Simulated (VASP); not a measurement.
# GaCo (P-1) in VASP: single point with PBE

Aim: the single point of GaCo with PBE.

Program: VASP 6.6.1. These are calculated values, not measurements. Logs are shortened: lines on timing, memory, paths and dates and some standing lists are left out, and cuts for length are marked.

### 1 The cell of the first run

The typed cell holds 8 atoms: a = 4.994 Å, b = 4.707 Å, c = 5.506 Å, α = 73.00°, β = 56.63°, γ = 66.27°.

### 2 Single point, PBE

Contents of INCAR:

```
PREC = Accurate
ENCUT = 520
EDIFF = 1E-7
ISMEAR = 0
SIGMA = 0.2
LREAL = F
LASPH = T
NELM = 100
ALGO = Fast
ISIF = 2
LWAVE = F
LCHARG = F
GGA = PE
NBANDS = 54
```

Contents of KPOINTS:

```
regular mesh
0
Gamma
  6 6 4
```

Contents of POSCAR:

```
GaCo
1.0
   -2.0697971068     -2.7383595838      3.6277207659
   -1.3662217284      2.5221864115      3.7321431359
   -5.4331267563     -0.7183357194      0.5267349378
Ga Co
4 4
Direct
    0.8027806723      0.7670789393      0.6568683495
    0.8027660775      0.7670739073      0.1568855955
    0.1972280540      0.2329327411      0.8431207833
    0.1972212158      0.2329148841      0.3431252891
    0.3077952973      0.7461185658      0.6596857028
    0.3078336595      0.7460717946      0.1596574372
    0.6921829948      0.2539094650      0.8403357407
    0.6921920289      0.2538997030      0.3403211018
```

Potentials or basis: VASP PAW PBE potentials, release 64 (Ga_d, Co).

Command:

```
$ cat potpaw_PBE.64/Ga_d/POTCAR potpaw_PBE.64/Co/POTCAR > POTCAR
$ mpirun -np 1 vasp_std > vasp.out
```

OUTCAR:

```text
PREC = Accurate
   ENCUT = 520
   EDIFF = 1E-7
   ISMEAR = 0
   LREAL = F
   LASPH = T
   NELM = 100
   ISIF = 2
   GGA = PE

 ion  position               nearest neighbor table
   1  0.803  0.767  0.657-   7 2.49   5 2.49   6 2.50   5 2.50   6 2.51   7 2.51   8 2.51   3 2.75
                             2 2.75   2 2.75   3 2.83   4 2.83
   2  0.803  0.767  0.157-   8 2.49   6 2.49   5 2.50   6 2.50   5 2.51   8 2.51   7 2.51   4 2.75
                             1 2.75   1 2.75   4 2.83   3 2.83
   3  0.197  0.233  0.843-   5 2.49   7 2.49   8 2.50   7 2.50   8 2.51   5 2.51   6 2.51   1 2.75
                             4 2.75   4 2.75   1 2.83   2 2.83
   4  0.197  0.233  0.343-   6 2.49   8 2.49   7 2.50   8 2.50   7 2.51   6 2.51   5 2.51   2 2.75
                             3 2.75   3 2.75   2 2.83   1 2.83
   5  0.308  0.746  0.660-   3 2.49   1 2.49   2 2.50   1 2.50   2 2.51   3 2.51   4 2.51   7 2.69
                             8 2.69   6 2.75   6 2.75   7 2.88
   6  0.308  0.746  0.160-   4 2.49   2 2.49   1 2.50   2 2.50   1 2.51   4 2.51   3 2.51   8 2.69
                             7 2.69   5 2.75   5 2.75   8 2.88
   7  0.692  0.254  0.840-   1 2.49   3 2.49   4 2.50   3 2.50   4 2.51   1 2.51   2 2.51   5 2.69
                             6 2.69   8 2.75   8 2.75   5 2.88
   8  0.692  0.254  0.340-   2 2.49   4 2.49   3 2.50   4 2.50   3 2.51   2 2.51   1 2.51   6 2.69
                             5 2.69   7 2.75   7 2.75   6 2.88

  LATTYP: Found a triclinic cell.
 ALAT       =     6.5877682089
 B/A-ratio  =     1.3209717894
 C/A-ratio  =     0.8357402036
 COS(alpha) =     0.0006361710
 COS(beta)  =     0.6276772547
 COS(gamma) =     0.7135428724

  Lattice vectors:

 A1 = (   4.7295513779,  -4.5422102759,  -0.6311573078)
 A2 = (   0.6626463500,  -7.7827324068,  -3.8365655059)
 A3 = (   5.4331267563,   0.7183357194,  -0.5267349378)

Analysis of symmetry for initial positions (statically):
=====================================================================
 Subroutine PRICEL returns:
 Original cell was already a primitive cell.

 Routine SETGRP: Setting up the symmetry group for a
 triclinic supercell.

 Subroutine GETGRP returns: Found  1 space group operations
 (whereof  1 operations were pure point group operations)
 out of a pool of  2 trial point group operations.

The static configuration has the point symmetry C_1 .

Analysis of symmetry for dynamics (positions and initial velocities):
=====================================================================
 Subroutine PRICEL returns:
 Original cell was already a primitive cell.

 Routine SETGRP: Setting up the symmetry group for a
 triclinic supercell.

 Subroutine GETGRP returns: Found  1 space group operations
 (whereof  1 operations were pure point group operations)
 out of a pool of  2 trial point group operations.

The dynamic configuration has the point symmetry C_1 .

 Subroutine INISYM returns: Found  1 space group operations
 (whereof  1 operations are pure point group operations),
 and found     1 'primitive' translations

----------------------------------------------------------------------------------------

                                     Primitive cell

  volume of cell :      98.5291

  direct lattice vectors                    reciprocal lattice vectors
    -2.069797107 -2.738359584  3.627720766     0.040693099 -0.198495319  0.149039834
    -1.366221728  2.522186411  3.732143136    -0.011809013  0.188975923  0.135909515
    -5.433126756 -0.718335719  0.526734938    -0.196588958  0.028098373 -0.090954025

  length of vectors
     4.994299874  4.707109356  5.505662744     0.251533680  0.233072411  0.218424751

  position of ions in fractional coordinates (direct lattice)
     0.802780672  0.767078939  0.656868350
     0.802766078  0.767073907  0.156885596
     0.197228054  0.232932741  0.843120783
     0.197221216  0.232914884  0.343125289
     0.307795297  0.746118566  0.659685703
     0.307833659  0.746071795  0.159657437
     0.692182995  0.253909465  0.840335741
     0.692192029  0.253899703  0.340321102

  ion indices of the primitive-cell ions
   primitive index   ion index
                 1           1
                 2           2
                 3           3
                 4           4
                 5           5
                 6           6
                 7           7
                 8           8

----------------------------------------------------------------------------------------

 KPOINTS: regular mesh

Automatic generation of k-mesh.
 Grid dimensions read from file:
 generate k-points for:    6    6    4

 Generating k-lattice:

  Cartesian coordinates                     Fractional coordinates (reciprocal lattice)
     0.006782183 -0.033082553  0.024839972     0.166666667  0.000000000 -0.000000000
    -0.001968169  0.031495987  0.022651586    -0.000000000  0.166666667 -0.000000000
    -0.049147240  0.007024593 -0.022738506     0.000000000  0.000000000  0.250000000

  Length of vectors
     0.041922280  0.038845402  0.054606188

  Shift w.r.t. Gamma in fractional coordinates (k-lattice)
     0.000000000  0.000000000  0.000000000

 Subroutine IBZKPT returns following result:
 ===========================================

 Found     76 irreducible k-points:

 Following reciprocal coordinates:
            Coordinates               Weight
  0.000000  0.000000  0.000000      1.000000
  0.166667 -0.000000  0.000000      2.000000
  0.333333 -0.000000  0.000000      2.000000
  0.500000  0.000000  0.000000      1.000000
 -0.000000  0.166667  0.000000      2.000000
  0.166667  0.166667  0.000000      2.000000
[... 16 lines left out ...]
  0.333333 -0.000000  0.250000      2.000000
  0.500000  0.000000  0.250000      2.000000
 [... further k-points ...]
   k-points           NKPTS =     76   k-points in BZ     NKDIM =     76   number of bands    NBANDS=     54
   number of dos      NEDOS =    301   number of ions     NIONS =      8
   total plane-waves  NPLWV =  60480
   dimension x,y,z NGX =    40 NGY =   36 NGZ =   42
   dimension x,y,z NGXF=    80 NGYF=   72 NGZF=   84
   ions per type =               4   4
   NGX,Y,Z   is equivalent  to a cutoff of  13.31, 12.71, 12.68 a.u.
   NGXF,Y,Z  is equivalent  to a cutoff of  26.63, 25.43, 25.36 a.u.
 SYSTEM =  unknown system
   PREC   = accura    normal or accurate (medium, high low for compatibility)
   ISTART =      0    job   : 0-new  1-cont  2-samecut
   ICHARG =      2    charge: 1-file 2-atom 10-const
   ISPIN  =      1    spin polarized calculation?
   LNONCOLLINEAR =      F non collinear calculations
   LSORBIT =      F    spin-orbit coupling
   LASPH  =      T    aspherical Exc in radial PAW
   ENCUT  =  520.0 eV  38.22 Ry    6.18 a.u.   9.29  8.75 10.24*2*pi/ulx,y,z
   NELM   =    100;   NELMIN=  2; NELMDL= -5     # of ELM steps
   EDIFF  = 0.1E-06   stopping-criterion for ELM
   LREAL  =      F    real-space projection
   EDIFFG = 0.1E-05   stopping-criterion for IOM
   NSW    =      0    number of steps for IOM
   IBRION =     -1    ionic relax: 0-MD 1-quasi-New 2-CG
   NFREE  =      0    steps in history (QN), initial steepest desc. (CG)
   ISIF   =      2    stress and relaxation
   ISYM   =      2    0-nonsym 1-usesym 2-fastsym
   POTIM  = 0.5000    time-step for ionic-motion
   TEBEG  =    0.0;   TEEND  =   0.0 temperature during run
   PSTRESS=    0.0 pullay stress
   NELECT =      88.0000    total number of electrons
   NUPDOWN=      -1.0000    fix difference up-down
   EMIN   =  10.00;   EMAX   =-10.00  energy-range for DOS
   EFERMI =   0.00;   METHOD = LEGACY
   ISMEAR =     0;   SIGMA  =   0.20  broadening in eV -4-tet -1-fermi 0-gaus
   EFERMI_NEDOS =   21; number of points for ismear=-14 and -15
   IALGO  =     68    algorithm
   IMIX   =      4    mixing-type and parameters
     AMIX     =   0.40;   BMIX     =  1.00
     AMIX_MAG =   1.60;   BMIX_MAG =  1.00
  volume/ion in A,a.u.               =      12.32        83.11
  Fermi-wavevector in a.u.,A,eV,Ry     =   1.576573  2.979292 33.818417  2.485584
  Thomas-Fermi vector in A             =   2.677386
   LORBIT       =      0    0 simple, 1 ext, 2 COOP (PROOUT), +10 PAW based schemes
   GGA     = PE    functional components
   LHFCALC =     F    Hartree Fock is set to
   AEXX    =    0.0000 exact exchange contribution
   IVDW    =     0    specifies the selected vdW correction
   LEPSILON=     F    determine dielectric tensor
   LRPA    =     F    only Hartree local field effects (RPA)
 non-spin polarized calculation
 RMM-DIIS sequential band-by-band and
 Gauss-broadening in eV      SIGMA  =   0.20
  energy-cutoff  :      520.00
  volume of cell :       98.53
 maximum number of plane-waves:      2672
 NGX is ok and might be reduce to    40
   NGX = 19   NGY = 17   NGZ = 21

 number of electron      88.0000003 magnetization

 Free energy of the ion-electron system (eV)
  ---------------------------------------------------
  ext. energy  EPLUGINS =         0.00000000
  ---------------------------------------------------
  free energy    TOTEN  =       -41.18112301 eV

  energy without entropy =      -41.01045647  energy(sigma->0) =      -41.09578974

 E-fermi :   9.0333     XC(G=0): -12.9929

 val. band max:        9.0279826006   @ k =   0.3333   0.3333  -0.0000
 cond. band min:       9.0354236547   @ k =  -0.1667   0.3333   0.2500
 fundamental gap:      0.0074410541
 Fermi energy:         9.0333115144

 k-point     1 :       0.0000    0.0000    0.0000
  band No.  band energies     occupation
      1      -5.8414      2.00000
      2      -5.8256      2.00000
      3      -5.8104      2.00000
      4      -5.7694      2.00000
      5      -5.7268      2.00000
      6      -5.7243      2.00000
[... 46 lines left out ...]
     53      13.5077      0.00000
     54      14.8184      0.00000

 k-point     2 :       0.1667   -0.0000    0.0000
  band No.  band energies     occupation
      1      -5.8460      2.00000
      2      -5.8414      2.00000
      3      -5.7866      2.00000
      4      -5.7508      2.00000
      5      -5.7371      2.00000
      6      -5.7227      2.00000
[... 46 lines left out ...]
     53      13.5220      0.00000
     54      15.8829      0.00000
[... 1195 lines left out ...]
     53      14.5275      0.00000
     54      15.5691      0.00000

 k-point    24 :       0.5000    0.0000    0.2500
  band No.  band energies     occupation
      1      -5.8197      2.00000
      2      -5.8043      2.00000
      3      -5.7347      2.00000
      4      -5.7013      2.00000
      5      -5.6822      2.00000
      6      -5.6812      2.00000
[... 46 lines left out ...]
     53      14.9196      0.00000
     54      16.1628      0.00000

 [... further k-points ...]
[... 5 lines left out ...]
  --------------------------------------------------------------------------------------
  -------------------------------------------------------------------------------------
  Total        0.1876945      0.1452191      0.0716560      0.0264442      0.0094396     -0.0383328
  in kB        3.0520908      2.3614005      1.1651949      0.4300080      0.1534967     -0.6233286
  external PRESSURE =       2.1928954 kB  Pullay stress =       0.0000000 kB

 VOLUME and BASIS-vectors are now :
 -----------------------------------------------------------------------------
  energy-cutoff  :      520.00
  volume of cell :       98.53
      direct lattice vectors                 reciprocal lattice vectors
    -2.069797107 -2.738359584  3.627720766     0.040693099 -0.198495319  0.149039834
    -1.366221728  2.522186411  3.732143136    -0.011809013  0.188975923  0.135909515
    -5.433126756 -0.718335719  0.526734938    -0.196588958  0.028098373 -0.090954025

 POSITION                                       TOTAL-FORCE (eV/Angst)
 -----------------------------------------------------------------------------------
     -6.27844     -0.73544      6.12111        -0.001363     -0.001494     -0.009525
     -3.56194     -0.37626      5.85768        -0.001231     -0.001548     -0.009565
     -5.30724     -0.55823      2.02893         0.001232      0.001460      0.009712
     -2.59066     -0.19909      1.76547         0.001313      0.001461      0.009592
     -5.24059      0.56512      4.24870         0.000800     -0.004219      0.005364
     -2.52389      0.92409      3.98528         0.000307     -0.003063      0.005464
     -6.34523     -1.85868      3.90131        -0.000418      0.003586     -0.005425
     -3.62859     -1.49955      3.63793        -0.000640      0.003815     -0.005616
 -----------------------------------------------------------------------------------
    total drift:                                0.000001     -0.000001     -0.000000

  FREE ENERGIE OF THE ION-ELECTRON SYSTEM (eV)
  ---------------------------------------------------
  free  energy   TOTEN  =       -41.1811230052 eV

  energy  without entropy=      -41.0104564656  energy(sigma->0) =      -41.09578974
```

It took 8.5 min on 1 thread of Intel Xeon Platinum 8559C (Emerald Rapids), shared host; peak memory 0.45 GiB.

What came out:

```
Free energy            : -41.1811 eV
Pressure               : 0.2 GPa
Largest force          : 0.010 eV/Å
Band gap on the k mesh : zero (bands 44 and 45 overlap by 0.51 eV)
```

Forces on the atoms (eV/Å):
```
Ga  -0.001 -0.001 -0.010
Ga  -0.001 -0.002 -0.010
Ga   0.001  0.001  0.010
Ga   0.001  0.001  0.010
Co   0.001 -0.004  0.005
Co   0.000 -0.003  0.005
Co   0.000  0.004 -0.005
Co  -0.001  0.004 -0.006
```

Caveat: the run has no spin polarisation. Spin polarisation is off, so any magnetic state and its effect on volume and gap are missing.
